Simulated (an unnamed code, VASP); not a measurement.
**One calculation of AlGa3N4, two programs**

Contents of INCAR:

```
  PREC = Accurate
  ENCUT = 520
  EDIFF = 1E-6
  ISMEAR = 0
  SIGMA = 0.05
  LREAL = F
  LASPH = T
  NELM = 80
  ALGO = Normal
  ISIF = 2
  LWAVE = F
  LCHARG = T
  LELF = T
  LVHAR = T
  NBANDS = 41
```

File KPOINTS:

```
regular mesh
0
Gamma
  6 6 6
```

Contents of POSCAR:

```
AlGa3N4
1.0
    4.5595547306     -0.0515716627     -0.0515716627
   -0.0515716627      4.5595547306     -0.0515716627
   -0.0515716627     -0.0515716627      4.5595547306
Al Ga N
1 3 4
Direct
    0.0000000000      0.0000000000      0.0000000000
    0.5000000000      0.5000000000      0.0000000000
    0.5000000000      0.0000000000      0.5000000000
    0.0000000000      0.5000000000      0.5000000000
    0.7548078379      0.7548078379      0.2451921621
    0.7548078379      0.2451921621      0.7548078379
    0.2451921621      0.7548078379      0.7548078379
    0.2451921621      0.2451921621      0.2451921621
```

Input for the unnamed code:

```yaml
crystal:
  lattice:
    - [4.5595547306, -0.0515716627, -0.0515716627]
    - [-0.0515716627, 4.5595547306, -0.0515716627]
    - [-0.0515716627, -0.0515716627, 4.5595547306]
  atoms:
    - { symbol: Al, position: [0.0, 0.0, 0.0] }
    - { symbol: Ga, position: [0.5, 0.5, 0.0] }
    - { symbol: Ga, position: [0.5, 0.0, 0.5] }
    - { symbol: Ga, position: [0.0, 0.5, 0.5] }
    - { symbol: "N", position: [0.7548078379, 0.7548078379, 0.2451921621] }
    - { symbol: "N", position: [0.7548078379, 0.2451921621, 0.7548078379] }
    - { symbol: "N", position: [0.2451921621, 0.7548078379, 0.7548078379] }
    - { symbol: "N", position: [0.2451921621, 0.2451921621, 0.2451921621] }
basis:
  ecutwfc: 520.0
kpoints:
  mp_grid: { grid: [6, 6, 6] }
hamiltonian:
  xc: lda
  pseudopotentials: { kind: paw, paw: { folder: soft_1 } }
scf:
  occupations: { method: gaussian, width: 0.05 }
output:
  forces: true
  stress: true
  eigenvalues: true
```

Change from the starting cell: equal engineering shear yz, xz and xy -0.0233, equal normal strain along x, y and z +0.0300.

Alike in both runs: task single point; functional LDA; k mesh 6 × 6 × 6; occupations gaussian, width 0.05 eV; no spin polarisation.

```csv
,VASP,unnamed code
version,VASP 6.6.1,unnamed code
potentials or method,"VASP PAW LDA potentials, release 64 (Al, Ga_d, N), cutoff 520 eV","scalar-relativistic, plane waves, PAW"
valence electrons in the cell,62,62
```

VASP gave:

| Quantity | Value |
| --- | --- |
| gap on the k mesh at the Fermi level (eV) | 1.86 |
| least direct gap on the mesh (eV) | 1.86 |
| pressure (GPa) | -13.9 |
| traceless stress, the component that is largest in VASP (GPa) | 3.84 |
| rms of the force components (eV/Å) | 0.142 |

Problem. Estimate the unnamed code's values.

Solution. gap on the k mesh at the Fermi level (eV): 1.85; least direct gap on the mesh (eV): 1.85; pressure (GPa): -14.7; traceless stress, the component that is largest in VASP (GPa): 3.77; rms of the force components (eV/Å): 0.134.

LDA's correlation is that of Perdew and Zunger in VASP and of Perdew and Wang (1992) in the unnamed code. Atom by atom the forces differ by 0.013 eV/Å (rms over components).

Run times:

|  | unnamed code | VASP |
| --- | --- | --- |
| wall time | 7.8 s | not given |
| run on | 2 threads | 1 core |
| processor | Arm Neoverse V2 | Intel Xeon 6975P-C (Granite Rapids) |
| launch command | `dft run input.yaml --threads 2 --pin off --max-ram 4096MiB --backend cpu --events-out ev --progress --plain --runs-dir out` | `mpirun -np 1 vasp_std > vasp.out` |

Each run was timed once on a shared host, so it is rough. A run may also have computed things that aren't shown. The unnamed code was a development build. These times show the scale of the cost.
